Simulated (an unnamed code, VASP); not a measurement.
**Two plane-wave programs on Si4Hg**

```xyz
5
Lattice="2.4555 -2.5589 0.0000 2.4555 2.5589 0.0000 0.0000 0.0000 7.5894" Properties=species:S:1:pos:R:3 pbc="T T T"
Si    1.2277    1.2795    6.3377
Si    1.2277   -1.2795    1.2517
Si    1.2277    1.2795    1.2517
Si    1.2277   -1.2795    6.3377
Hg    2.4555    0.0000    3.7947
```

Alike in both runs: functional PBE; k mesh 6 × 6 × 4; occupations gaussian, width 0.1 eV; no spin polarisation.

The unnamed code relaxed the structure, and its values are those at the end. VASP's run is a single point on that final structure, the one shown.

```csv
,VASP,unnamed code
version,VASP 6.6.1,unnamed code
potentials or method,"VASP PAW PBE potentials, release 64 (Si, Hg)","scalar-relativistic, plane waves, PAW"
plane-wave cutoff (eV),500,420
valence electrons in the cell,28,36
```

```tsv
	VASP	unnamed code	unnamed code less VASP
gap on the k mesh at the Fermi level (eV)	none	none	-
pressure (GPa)	0.1	0.0	-0.03
rms of the force components (eV/Å)	0.003	0.003	-0.0005
```

A gap of «none» marks a metal or a gap that the smearing closes. VASP's potentials hold 28 valence electrons a cell and the unnamed code's 36, so a difference there can come from the potentials and not from the codes.

Spin-orbit coupling is off throughout.

Cost of the runs:

- unnamed code: 97 s of wall time on 1 thread of an Arm Neoverse V1, started by `dft run input.yaml --threads 1 --pin off --max-ram 2560MiB --backend cpu --events-out ev --progress --plain --runs-dir out`.

Each run was timed once on a shared host, so it is rough. The unnamed code's time covers its whole relaxation, of 19 steps. The unnamed code was a development build.
